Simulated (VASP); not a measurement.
# SnO2 in VASP: a series of runs

The runs below take SnO2 through single point, with HSE06, r2SCAN.

All numbers are computed with VASP 6.6.1; they aren't measurements. Logs are shortened: lines on timing, memory, paths and dates and some standing lists are left out, and cuts for length are marked.

## (1) The cell of the first run

The cell holds a slab with vacuum, 3 atoms: a = 3.031 Å, b = 3.031 Å, c = 28.886 Å, α = 90.00°, β = 90.00°, γ = 120.00°.

## (2) Single point, HSE06 (strain -1.0%)

The input, POSCAR:

```
SnO2
1.0
    3.0314776121      0.0000000000      0.0000000000
   -1.5157388060      2.6253366231      0.0000000000
    0.0000000000      0.0000000000     28.8864204808
Sn O
1 2
Direct
    0.3333333333      0.6666666667      0.3115650832
    0.6666666667      0.3333333333      0.3534861056
    0.6666666667      0.3333333333      0.2696440608
```

The input, INCAR.step1:

```
SYSTEM = SnO2
PREC = Accurate
ENCUT = 520
EDIFF = 1E-5
ISMEAR = 0
SIGMA = 0.01
LREAL = .False.
LASPH = .True.
NELM = 60
ALGO = Normal
ISIF = 2
LWAVE = .True.
LCHARG = .False.
LDIPOL = .True.
IDIPOL = 3
DIPOL = 0.5 0.5 0.312
NBANDS = 20
GGA = PE
```

The input, INCAR.step2:

```
SYSTEM = SnO2
PREC = Accurate
ENCUT = 520
EDIFF = 1E-7
ISMEAR = 0
SIGMA = 0.01
LREAL = .False.
LASPH = .True.
NELM = 60
ALGO = Normal
ISIF = 2
LWAVE = .False.
LCHARG = .False.
LDIPOL = .True.
IDIPOL = 3
DIPOL = 0.5 0.5 0.312
GGA = PE
LHFCALC = .True.
HFSCREEN = 0.2079
PRECFOCK = Normal
NBANDS = 20
ISTART = 1
```

The input, KPOINTS:

```
Automatic mesh
0
Gamma
  6 6 1
  0 0 0
```

Potentials or basis: VASP PAW PBE potentials, release 64 (Sn_d, O).

On the command line:

```bash
> cat potpaw_PBE.64/Sn_d/POTCAR potpaw_PBE.64/O/POTCAR > POTCAR
> cp INCAR.step1 INCAR
> mpirun -np 1 vasp_std > vasp.out
> cp INCAR.step2 INCAR
> mpirun -np 1 vasp_std > vasp.out
```

OUTCAR:

```text
SYSTEM = SnO2
   PREC = Accurate
   ENCUT = 520
   EDIFF = 1E-7
   ISMEAR = 0
   LREAL = .False.
   LASPH = .True.
   NELM = 60
   ISIF = 2
   GGA = PE
   LHFCALC = .True.
   HFSCREEN = 0.2079
   PRECFOCK = Normal
   ISTART = 1

 ion  position               nearest neighbor table
   1  0.333  0.667  0.312-   2 2.13   3 2.13   2 2.13   3 2.13   2 2.13   3 2.13
   2  0.667  0.333  0.353-   1 2.13   1 2.13   1 2.13
   3  0.667  0.333  0.270-   1 2.13   1 2.13   1 2.13

  LATTYP: Found a hexagonal cell.
 ALAT       =     3.0314776121
 C/A-ratio  =     9.5288252717

  Lattice vectors:

 A1 = (   3.0314776121,   0.0000000000,   0.0000000000)
 A2 = (  -1.5157388060,   2.6253366231,   0.0000000000)
 A3 = (   0.0000000000,   0.0000000000,  28.8864204808)

Analysis of symmetry for initial positions (statically):
=====================================================================
 Subroutine PRICEL returns:
 Original cell was already a primitive cell.

 Routine SETGRP: Setting up the symmetry group for a
 hexagonal supercell.

 Subroutine GETGRP returns: Found 12 space group operations
 (whereof  6 operations were pure point group operations)
 out of a pool of 24 trial point group operations.

The static configuration has the point symmetry C_3v.
 The point group associated with its full space group is D_3h.

Analysis of symmetry for dynamics (positions and initial velocities):
=====================================================================
 Subroutine PRICEL returns:
 Original cell was already a primitive cell.

 Routine SETGRP: Setting up the symmetry group for a
 hexagonal supercell.

 Subroutine GETGRP returns: Found 12 space group operations
 (whereof  6 operations were pure point group operations)
 out of a pool of 24 trial point group operations.

The dynamic configuration has the point symmetry C_3v.
 The point group associated with its full space group is D_3h.

 Subroutine INISYM returns: Found 12 space group operations
 (whereof  6 operations are pure point group operations),
 and found     1 'primitive' translations

----------------------------------------------------------------------------------------

                                     Primitive cell

  volume of cell :     229.8969

  direct lattice vectors                    reciprocal lattice vectors
     3.031477612  0.000000000  0.000000000     0.329872138  0.190451767  0.000000000
    -1.515738806  2.625336623  0.000000000     0.000000000  0.380903535  0.000000000
     0.000000000  0.000000000 28.886420481     0.000000000  0.000000000  0.034618343

  length of vectors
     3.031477612  3.031477612 28.886420481     0.380903535  0.380903535  0.034618343

  position of ions in fractional coordinates (direct lattice)
     0.333333333  0.666666667  0.311565083
     0.666666667  0.333333333  0.353486106
     0.666666667  0.333333333  0.269644061

  ion indices of the primitive-cell ions
   primitive index   ion index
                 1           1
                 2           2
                 3           3

----------------------------------------------------------------------------------------

 KPOINTS: Automatic mesh

Automatic generation of k-mesh.
 Grid dimensions read from file:
 generate k-points for:    6    6    1

 Generating k-lattice:

  Cartesian coordinates                     Fractional coordinates (reciprocal lattice)
     0.054978690  0.031741961  0.000000000     0.166666667 -0.000000000  0.000000000
     0.000000000  0.063483922  0.000000000     0.000000000  0.166666667  0.000000000
     0.000000000  0.000000000  0.034618343     0.000000000  0.000000000  1.000000000

  Length of vectors
     0.063483922  0.063483922  0.034618343

  Shift w.r.t. Gamma in fractional coordinates (k-lattice)
     0.000000000  0.000000000  0.000000000

 Subroutine IBZKPT returns following result:
 ===========================================

 Found      7 irreducible k-points:

 Following reciprocal coordinates:
            Coordinates               Weight
  0.000000  0.000000  0.000000      1.000000
  0.166667 -0.000000  0.000000      6.000000
  0.333333 -0.000000  0.000000      6.000000
  0.500000 -0.000000  0.000000      3.000000
  0.166667  0.166667  0.000000      6.000000
  0.333333  0.166667  0.000000     12.000000
  0.333333  0.333333  0.000000      2.000000
   k-points           NKPTS =      7   k-points in BZ     NKDIM =     36   number of bands    NBANDS=     20
   number of dos      NEDOS =    301   number of ions     NIONS =      3
   total plane-waves  NPLWV = 124416
   dimension x,y,z NGX =    24 NGY =   24 NGZ =  216
   dimension x,y,z NGXF=    48 NGYF=   48 NGZF=  432
   ions per type =               1   2
   NGX,Y,Z   is equivalent  to a cutoff of  13.16, 13.16, 12.43 a.u.
   NGXF,Y,Z  is equivalent  to a cutoff of  26.32, 26.32, 24.86 a.u.
 SYSTEM =  SnO2
   PREC   = accura    normal or accurate (medium, high low for compatibility)
   ISTART =      1    job   : 0-new  1-cont  2-samecut
   ICHARG =      0    charge: 1-file 2-atom 10-const
   ISPIN  =      1    spin polarized calculation?
   LNONCOLLINEAR =      F non collinear calculations
   LSORBIT =      F    spin-orbit coupling
   LASPH  =      T    aspherical Exc in radial PAW
   ENCUT  =  520.0 eV  38.22 Ry    6.18 a.u.   5.64  5.64 53.71*2*pi/ulx,y,z
   NELM   =     60;   NELMIN=  2; NELMDL=  0     # of ELM steps
   EDIFF  = 0.1E-06   stopping-criterion for ELM
   LREAL  =      F    real-space projection
   EDIFFG = 0.1E-05   stopping-criterion for IOM
   NSW    =      0    number of steps for IOM
   IBRION =     -1    ionic relax: 0-MD 1-quasi-New 2-CG
   NFREE  =      0    steps in history (QN), initial steepest desc. (CG)
   ISIF   =      2    stress and relaxation
   ISYM   =      3    0-nonsym 1-usesym 2-fastsym
   POTIM  = 0.5000    time-step for ionic-motion
   TEBEG  =    0.0;   TEEND  =   0.0 temperature during run
   PSTRESS=    0.0 pullay stress
   NELECT =      26.0000    total number of electrons
   NUPDOWN=      -1.0000    fix difference up-down
   EMIN   =  10.00;   EMAX   =-10.00  energy-range for DOS
   EFERMI =   0.00;   METHOD = LEGACY
   ISMEAR =     0;   SIGMA  =   0.01  broadening in eV -4-tet -1-fermi 0-gaus
   EFERMI_NEDOS =   21; number of points for ismear=-14 and -15
   IALGO  =     38    algorithm
   IMIX   =      1    mixing-type and parameters
     AMIX     =   0.40;   BMIX     =  1.00
     AMIX_MAG =   1.60;   BMIX_MAG =  1.00
  volume/ion in A,a.u.               =      76.63       517.14
  Fermi-wavevector in a.u.,A,eV,Ry     =   0.791690  1.496076  8.527756  0.626772
  Thomas-Fermi vector in A             =   1.897280
   LORBIT       =      0    0 simple, 1 ext, 2 COOP (PROOUT), +10 PAW based schemes
   GGA     = PE    functional components
   LHFCALC =     T    Hartree Fock is set to
   PRECFOCK=normal    Normal, Fast or Accurate (Low or Medium for compatibility)
   ENCUT4O =  -1.0   cutoff for four orbital integrals eV
   NKREDX  =     1    reduce k-point grid by
   NKREDY  =     1    reduce k-point grid by
   NKREDZ  =     1    reduce k-point grid by
   AEXX    =    0.2500 exact exchange contribution
   HFSCREEN=    0.2079 screening length (either q_TF or 0.3 A-1)
   HFSCREENC=   0.2079 screening length for correlation (either q_TF or 0.3 A-1)
   ENCUTFOCK=  -1.0 apply spherical cutoff to Coloumb kernel
   IVDW    =     0    specifies the selected vdW correction
   LEPSILON=     F    determine dielectric tensor
   LRPA    =     F    only Hartree local field effects (RPA)
 non-spin polarized calculation
 Gauss-broadening in eV      SIGMA  =   0.01
  energy-cutoff  :      520.00
  volume of cell :      229.90
 maximum number of plane-waves:      6251
 NGX is ok and might be reduce to    24
  NGX = 18; NGY = 18; NGZ =162

 dipolmoment           0.000000      0.000000     -0.000000 electrons x Angstroem

 number of electron      26.0000005 magnetization

 dipolmoment           0.000000      0.000000      0.000010 electrons x Angstroem

 Free energy of the ion-electron system (eV)
  ---------------------------------------------------
  ext. energy  EPLUGINS =         0.00000000
  ---------------------------------------------------
  free energy    TOTEN  =       -21.30656977 eV

  energy without entropy =      -21.30656977  energy(sigma->0) =      -21.30656977

 E-fermi :  -7.4011     XC(G=0):  -1.7381

 val. band max:       -7.4725788007   @ k =   0.3333   0.3333   0.0000
 cond. band min:      -5.3748171681   @ k =   0.0000   0.0000   0.0000
 fundamental gap:      2.0977616326
 Fermi energy:        -7.4010541736

 k-point     1 :       0.0000    0.0000    0.0000
  band No.  band energies     occupation
      1     -29.6655      2.00000
      2     -29.6655      2.00000
      3     -29.6261      2.00000
      4     -29.2924      2.00000
      5     -29.2924      2.00000
      6     -27.8919      2.00000
[... 12 lines left out ...]
     19       2.9047      0.00000
     20       3.2525      0.00000

 k-point     2 :       0.1667   -0.0000    0.0000
  band No.  band energies     occupation
      1     -29.8711      2.00000
      2     -29.5644      2.00000
      3     -29.5286      2.00000
      4     -29.4577      2.00000
      5     -29.3130      2.00000
      6     -27.4907      2.00000
[... 12 lines left out ...]
     19       3.3813      0.00000
     20       3.5194      0.00000

 k-point     3 :       0.3333   -0.0000    0.0000
  band No.  band energies     occupation
      1     -30.1152      2.00000
      2     -29.8960      2.00000
      3     -29.3558      2.00000
      4     -29.3539      2.00000
      5     -29.2708      2.00000
      6     -26.5787      2.00000
[... 12 lines left out ...]
     19       4.8320      0.00000
     20       5.2567      0.00000

 k-point     4 :       0.5000   -0.0000    0.0000
  band No.  band energies     occupation
      1     -30.2197      2.00000
      2     -30.0475      2.00000
      3     -29.3742      2.00000
      4     -29.2481      2.00000
      5     -29.1922      2.00000
      6     -26.0343      2.00000
[... 12 lines left out ...]
     19       6.7877      0.00000
     20       7.4968      0.00000

 k-point     5 :       0.1667    0.1667    0.0000
  band No.  band energies     occupation
      1     -30.0067      2.00000
      2     -29.7963      2.00000
      3     -29.5082      2.00000
      4     -29.3631      2.00000
      5     -29.2788      2.00000
      6     -26.8152      2.00000
[... 12 lines left out ...]
     19       4.2457      0.00000
     20       4.7254      0.00000

 k-point     6 :       0.3333    0.1667    0.0000
  band No.  band energies     occupation
      1     -30.1172      2.00000
      2     -30.0049      2.00000
      3     -29.4245      2.00000
      4     -29.3873      2.00000
      5     -29.1926      2.00000
      6     -26.0104      2.00000
[... 12 lines left out ...]
     19       6.3976      0.00000
     20       6.6706      0.00000

 k-point     7 :       0.3333    0.3333    0.0000
  band No.  band energies     occupation
      1     -30.0503      2.00000
      2     -30.0260      2.00000
      3     -29.4921      2.00000
      4     -29.4458      2.00000
      5     -29.1975      2.00000
      6     -25.6875      2.00000
[... 12 lines left out ...]
     19       7.6186      0.00000
     20       8.0506      0.00000

------------------------ aborting loop because EDIFF is reached ----------------------------------------

 vacuum level on the upper side and lower side of the slab       (xc-potential included)         0.001         0.001

  FORCE on cell =-STRESS in cart. coord.  units (eV):
  Direction    XX          YY          ZZ          XY          YZ          ZX
  --------------------------------------------------------------------------------------
  -------------------------------------------------------------------------------------
  Total        1.0468038      1.0468038     -0.7287411      0.0000000      0.0000000      0.0000000
  in kB        7.2952937      7.2952937     -5.0786792      0.0000000      0.0000000      0.0000000
  external PRESSURE =       3.1706361 kB  Pullay stress =       0.0000000 kB

 VOLUME and BASIS-vectors are now :
 -----------------------------------------------------------------------------
  energy-cutoff  :      520.00
  volume of cell :      229.90
      direct lattice vectors                 reciprocal lattice vectors
     3.031477612  0.000000000  0.000000000     0.329872138  0.190451767  0.000000000
    -1.515738806  2.625336623  0.000000000     0.000000000  0.380903535  0.000000000
     0.000000000  0.000000000 28.886420481     0.000000000  0.000000000  0.034618343

 POSITION                                       TOTAL-FORCE (eV/Angst)
 -----------------------------------------------------------------------------------
     -0.00000      1.75022      9.00000        -0.000000      0.000000      0.000000
      1.51574      0.87511     10.21095        -0.000000      0.000000     -0.274134
      1.51574      0.87511      7.78905         0.000000     -0.000000      0.274134
 -----------------------------------------------------------------------------------
    total drift:                               -0.000001      0.000000      0.000053

  FREE ENERGIE OF THE ION-ELECTRON SYSTEM (eV)
  ---------------------------------------------------
  free  energy   TOTEN  =       -21.3065697718 eV

  energy  without entropy=      -21.3065697718  energy(sigma->0) =      -21.30656977

 vacuum level on the upper side and lower side of the slab         2.283         2.283
```

Run time: 79 min. Hardware: 1 thread of Intel Xeon 8259CL, shared host; peak memory 0.46 GiB.

Results:

```
Free energy            : -21.3066 eV
Largest force          : 0.274 eV/Å
Band gap on the k mesh : 2.10 eV (least direct gap 2.80 eV)
```

Forces in eV/Å, atoms in the order of the input:
```
Sn   0.000  0.000  0.000
O    0.000  0.000 -0.274
O    0.000  0.000  0.274
```

Caveat: the cell differs from its parent crystal (strain -1.0%); the PAW data sets were made with another functional, which shifts forces and pressure a little; spin-orbit coupling is left out, which moves the levels of the heavy elements.

## (3) Single point, r2SCAN (strain -4.0%)

The input, POSCAR:

```
SnO2
1.0
    2.9396146541      0.0000000000      0.0000000000
   -1.4698073271      2.5457809678      0.0000000000
    0.0000000000      0.0000000000     28.8864204808
Sn O
1 2
Direct
    0.3333333333      0.6666666667      0.3115650832
    0.6666666667      0.3333333333      0.3539509077
    0.6666666667      0.3333333333      0.2691792587
```

The input, INCAR.step1:

```
PREC = Accurate
ENCUT = 1100
ISMEAR = 0
SIGMA = 0.01
LREAL = False
LASPH = True
NELM = 120
LDIPOL = True
IDIPOL = 3
DIPOL = 0.5 0.5 0.312
NBANDS = 20
GGA = PE
ALGO = Normal
EDIFF = 1E-5
LWAVE = True
LCHARG = False
GGA_COMPAT = False
NELMDL = -8
```

The input, INCAR.step2:

```
PREC = Accurate
ENCUT = 1100
EDIFF = 1E-6
ISMEAR = 0
SIGMA = 0.01
LREAL = False
LASPH = True
NELM = 120
ALGO = Normal
ISIF = 2
LWAVE = False
LCHARG = False
LDIPOL = True
IDIPOL = 3
DIPOL = 0.5 0.5 0.312
METAGGA = R2SCAN
LMIXTAU = True
NBANDS = 20
ISTART = 1
GGA_COMPAT = False
```

The input, KPOINTS:

```
regular mesh
0
Gamma
  12 12 1
```

Potentials or basis: VASP PAW PBE potentials, release 64 (Sn_d, O_h).

On the command line:

```bash
> cat potpaw_PBE.64/Sn_d/POTCAR potpaw_PBE.64/O_h/POTCAR > POTCAR
> cp INCAR.step1 INCAR
> mpirun -np 1 vasp_std > vasp.out
> cp INCAR.step2 INCAR
> mpirun -np 1 vasp_std > vasp.out
```

Wall time 36 min (1 thread of Intel Xeon Platinum 8488C (Sapphire Rapids), shared host); peak memory 0.88 GiB.

Results (log left out):

```yaml
Free_energy: -39.7284 eV
Largest_force: 0.125 eV/Å
Band_gap_on_the_k_mesh: 1.67 eV (least direct gap 2.30 eV)
```

Forces on the atoms (eV/Å):
```
Sn   0.000  0.000  0.000
O    0.000  0.000  0.125
O    0.000  0.000 -0.125
```

Levels at points of the mesh, in eV from the valence-band top:
```tsv
k point	band 9	band 10	band 11	band 12	band 13	band 14	band 15	band 16	band 17	band 18
(0.00, 0.00, 0.00)	-1.09	-1.09	-0.94	-0.62	-0.62	1.67	7.65	9.15	9.33	9.41
(0.50, 0.00, 0.00)	-4.02	-3.69	-2.64	-0.80	-0.09	5.28	5.73	11.60	12.66	14.19
```

Caveat: the cell differs from its parent crystal (strain -4.0%); the PAW data sets were made with another functional, which shifts forces and pressure a little; spin-orbit coupling is left out, which moves the levels of the heavy elements.

## (4) Single point, r2SCAN

This run uses another cell than the first one.

The input, POSCAR:

```
SnO2
1.0
    3.0620985980      0.0000000000      0.0000000000
   -1.5310492990      2.6518551748      0.0000000000
    0.0000000000      0.0000000000     28.8864204808
Sn O
1 2
Direct
    0.3333333333      0.6666666667      0.3115650832
    0.6666666667      0.3333333333      0.3533667764
    0.6666666667      0.3333333333      0.2697633900
```

The input, INCAR.step1:

```
ALGO = Normal
DIPOL = 0.5 0.5 0.312
EDIFF = 1E-5
ENCUT = 1100
GGA = PE
GGA_COMPAT = F
IDIPOL = 3
ISMEAR = 0
LASPH = T
LCHARG = F
LDIPOL = T
LREAL = F
LWAVE = T
NBANDS = 20
NELM = 120
NELMDL = -8
PREC = Accurate
SIGMA = 0.01
```

The input, INCAR.step2:

```
ALGO = Normal
DIPOL = 0.5 0.5 0.312
EDIFF = 1E-6
ENCUT = 1100
GGA_COMPAT = F
IDIPOL = 3
ISIF = 2
ISMEAR = 0
ISTART = 1
LASPH = T
LCHARG = F
LDIPOL = T
LMIXTAU = T
LREAL = F
LWAVE = F
METAGGA = R2SCAN
NBANDS = 20
NELM = 120
PREC = Accurate
SIGMA = 0.01
```

The input, KPOINTS:

```
k-points
0
Gamma
  12 12 1
```

On the command line:

```bash
> cat potpaw_PBE.64/Sn_d/POTCAR potpaw_PBE.64/O_h/POTCAR > POTCAR
> cp INCAR.step1 INCAR
> mpirun -np 1 vasp_std > vasp.out
> cp INCAR.step2 INCAR
> mpirun -np 1 vasp_std > vasp.out
```

Wall time 27 min (1 thread of Intel Xeon 6975P-C (Granite Rapids), shared host); peak memory 1.1 GiB.

Results (log left out):

| Item | Value |
| --- | --- |
| Free energy | -39.9617 eV |
| Largest force | 0.100 eV/Å |
| Band gap on the k mesh | 1.06 eV (least direct gap 1.78 eV) |

Forces on the atoms (eV/Å):
```
Sn   0.000  0.000  0.000
O    0.000  0.000  0.100
O    0.000  0.000 -0.100
```

Levels at points of the mesh, in eV from the valence-band top:
| k point | band 10 | band 11 | band 12 | band 13 | band 14 | band 15 | band 16 | band 17 |
| --- | --- | --- | --- | --- | --- | --- | --- | --- |
| (0.00, 0.00, 0.00) | -1.48 | -0.88 | -0.88 | -0.73 | 1.06 | 6.66 | 8.82 | 8.99 |
| (0.50, 0.00, 0.00) | -3.63 | -2.88 | -1.05 | -0.07 | 4.62 | 5.18 | 10.51 | 11.83 |

Caveat: the PAW data sets were made with another functional, which shifts forces and pressure a little; spin-orbit coupling is left out, which moves the levels of the heavy elements.

## (5) Overview

```tsv
level	potentials or basis	cell	k mesh	cutoff (eV)	grid for exact exchange (PRECFOCK)	share of exact exchange	screening parameter	gap on the mesh (eV)	largest force (eV/Å)
HSE06	VASP PAW PBE potentials, release 64 (Sn_d, O)	a = 3.031, b = 3.031, c = 28.886 Å, angles 90.0, 90.0, 120.0°, 3 atoms, atomic positions A	6 × 6 × 1	520	Normal	0.25	0.2079 1/Å	2.10	0.27
r2SCAN	VASP PAW PBE potentials, release 64 (Sn_d, O_h)	a = 2.940, b = 2.940, c = 28.886 Å, angles 90.0, 90.0, 120.0°, 3 atoms, atomic positions B	12 × 12 × 1	1100	-	-	-	1.67	0.12
r2SCAN	VASP PAW PBE potentials, release 64 (Sn_d, O_h)	a = 3.062, b = 3.062, c = 28.886 Å, angles 90.0, 90.0, 120.0°, 3 atoms, atomic positions C	12 × 12 × 1	1100	-	-	-	1.06	0.10
```

Alike in all rows: task single point; no spin polarisation; smearing gaussian 0.01 eV.

Caveats: the PAW data sets were made with another functional, which shifts forces and pressure a little; spin-orbit coupling is left out, which moves the levels of the heavy elements.

Total energies depend on the potentials used, so only differences within one code and one set of settings carry meaning.
